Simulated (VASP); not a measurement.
# Rb3Sr: single point with revPBE

The system is Rb3Sr.

```
Sr Rb
1.0
     8.91250    0.00000    0.00000
     0.00000    8.91250    0.00000
     0.00000    0.00000    8.91250
Sr Rb
1 3
Direct
  0.00000 0.00000 0.00000
  0.50000 0.00000 0.00000
  0.00000 0.00000 0.50000
  0.00000 0.50000 0.00000
```

| Item | Value |
| --- | --- |
| Program | VASP 6.6.1 |
| Task | single point |
| Functional | revPBE |
| Potentials or basis | VASP PAW PBE potentials, release 64 (Sr_sv, Rb_sv) |
| Cutoff | 500 eV |
| k mesh | 3 × 3 × 3 |
| Occupations | methfessel-paxton, width 0.1 eV |
| Spin | no spin polarisation |
| Dipole correction | no |
| Further INCAR settings | ALGO = Normal; EDIFF = 1e-06; NBANDS = 26 |

```yaml
Pressure: 0.0 GPa
Band_gap_on_the_k_mesh: zero (an odd number of electrons rules out a gap without spin polarisation)
```

Levels at points of the mesh, in eV from the Fermi level:
| k point | band 15 | band 16 | band 17 | band 18 | band 19 | band 20 | band 21 | band 22 |
| --- | --- | --- | --- | --- | --- | --- | --- | --- |
| (0.00, 0.00, 0.00) | -13.07 | -13.07 | -1.75 | 0.52 | 0.52 | 0.71 | 0.71 | 0.71 |

It took 100 s on 1 thread of Intel Xeon 8481C (shared host), peak memory 0.7 GiB.

Caveat: the PAW data sets were made with another functional, which shifts forces and pressure a little.
